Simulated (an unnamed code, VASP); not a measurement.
# GaN in VASP and in the unnamed code

The input INCAR:

```
PREC = Accurate
ENCUT = 520
EDIFF = 1E-7
ISMEAR = 0
SIGMA = 0.05
LREAL = F
LASPH = T
NELM = 60
ALGO = Normal
ISIF = 2
LWAVE = F
LCHARG = F
GGA = PE
NBANDS = 46
```

KPOINTS

```
Automatic mesh
0
Gamma
  10 10 3
```

The input POSCAR:

```
GaN
1.0
   -3.2184289111      0.0000000000      0.0000000000
   -1.6092144555     -2.7872411973      0.0000000000
   -1.6090535341     -0.9289874911     10.4860608832
Ga N
4 4
Direct
    0.2813999127      0.2813999127      0.1558158435
    0.1147499127      0.1147499127      0.6558158435
    0.3647582460      0.3647582460      0.9058158435
    0.5314082460      0.5314082460      0.4058158435
    0.0519667540      0.0519667540      0.8441841565
    0.2186167540      0.2186167540      0.3441841565
    0.6352750873      0.6352750873      0.0941841565
    0.4686250873      0.4686250873      0.5941841565
```

Input for the unnamed code:

```yaml
crystal:
  lattice:
    - [-3.2184289111, 0.0, 0.0]
    - [-1.6092144555, -2.7872411973, 0.0]
    - [-1.6090535341, -0.9289874911, 10.4860608832]
  atoms:
    - { symbol: Ga, position: [0.2813999127, 0.2813999127, 0.1558158435] }
    - { symbol: Ga, position: [0.1147499127, 0.1147499127, 0.6558158435] }
    - { symbol: Ga, position: [0.364758246, 0.364758246, 0.9058158435] }
    - { symbol: Ga, position: [0.531408246, 0.531408246, 0.4058158435] }
    - { symbol: "N", position: [0.051966754, 0.051966754, 0.8441841565] }
    - { symbol: "N", position: [0.218616754, 0.218616754, 0.3441841565] }
    - { symbol: "N", position: [0.6352750873, 0.6352750873, 0.0941841565] }
    - { symbol: "N", position: [0.4686250873, 0.4686250873, 0.5941841565] }
basis:
  ecutwfc: 420
kpoints:
  mp_grid: { grid: [10, 10, 3] }
hamiltonian:
  xc: pbe
scf:
  occupations: { method: gaussian, width: 0.05 }
output:
  forces: true
  stress: true
  eigenvalues: true
```

Alike in both runs: task single point; functional PBE; k mesh 10 × 10 × 3; occupations gaussian, width 0.05 eV; no spin polarisation.

```csv
,VASP,unnamed code
version,VASP 6.6.1,unnamed code
potentials or method,"VASP PAW PBE potentials, release 64 (Ga_d, N), cutoff 520 eV","scalar-relativistic, plane waves, PAW"
valence electrons in the cell,72,72
```

```tsv
	VASP	unnamed code	unnamed code less VASP
gap on the k mesh at the Fermi level (eV)	1.04	1.04	-0.003
least direct gap on the mesh (eV)	1.04	1.04	-0.003
pressure (GPa)	-1.0	-1.1	-0.10
traceless stress, the component that is largest in VASP (GPa)	4.13	4.16	+0.029
rms of the force components (eV/Å)	0.242	0.240	-0.0016
```

Atom by atom the forces differ by 0.003 eV/Å (rms over components).

Run times:

|  | VASP | unnamed code |
| --- | --- | --- |
| wall time | not given | 15 s |
| run on | 1 core | 2 threads |
| processor | Intel Xeon 6975P-C (Granite Rapids) | Arm Neoverse V1 |
| launch command | `mpirun -np 1 vasp_std > vasp.out` | `dft run input.yaml --threads 2 --pin off --max-ram 5120MiB --backend cpu --events-out ev --progress --plain --runs-dir out` |

Each run was timed once on a host shared with other jobs, which can slow it. A time includes anything else that the run computed. The unnamed code was a development build.
